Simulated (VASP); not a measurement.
Here is a VASP 6.6.1 calculation.

INCAR

```
PREC = Accurate
ENCUT = 520
EDIFF = 1E-6
ISMEAR = -1
SIGMA = 0.05
LREAL = F
LASPH = T
NELM = 80
ALGO = Normal
ISIF = 2
LWAVE = F
LCHARG = F
NBANDS = 25
```

Contents of KPOINTS:

```
regular mesh
0
Gamma
  9 9 5
```

The input POSCAR:

```
CuO
1.0
    2.8207191443      0.0000000000      0.0000000000
    0.0382751310      2.8205021813      0.0000000000
    0.0171382374      0.0168928653      5.0706699737
Cu O
2 2
Direct
    0.0000000000      0.5000000000      0.0000000000
    0.5000000000      0.0000000000      0.5000000000
    0.9984239700      0.0016717800      0.7498871000
    0.0015760300      0.9983282200      0.2501129000
```

Potentials or basis: VASP PAW LDA potentials, release 64 (Cu, O).

Command:

```sh
$ cat potpaw_LDA.64/Cu/POTCAR potpaw_LDA.64/O/POTCAR > POTCAR
$ mpirun -np 1 vasp_std > vasp.out
```

Task: Estimate the pressure.

Result: 3.7 GPa.

Task: What does it give for the largest force?

Result: 0.013 eV/Å.

Stress tensor (GPa, compression positive):
```
 4.08 -0.05  0.01
-0.05  4.00  0.02
 0.01  0.02  3.16
```

Caveat: the cell stands under pressure.

Timing: the LDA single point behind this (4 atoms in its input) took 1.7 min on one MPI rank of Intel Xeon Platinum 8559C (Emerald Rapids). The host was shared with other jobs, which can slow a run.
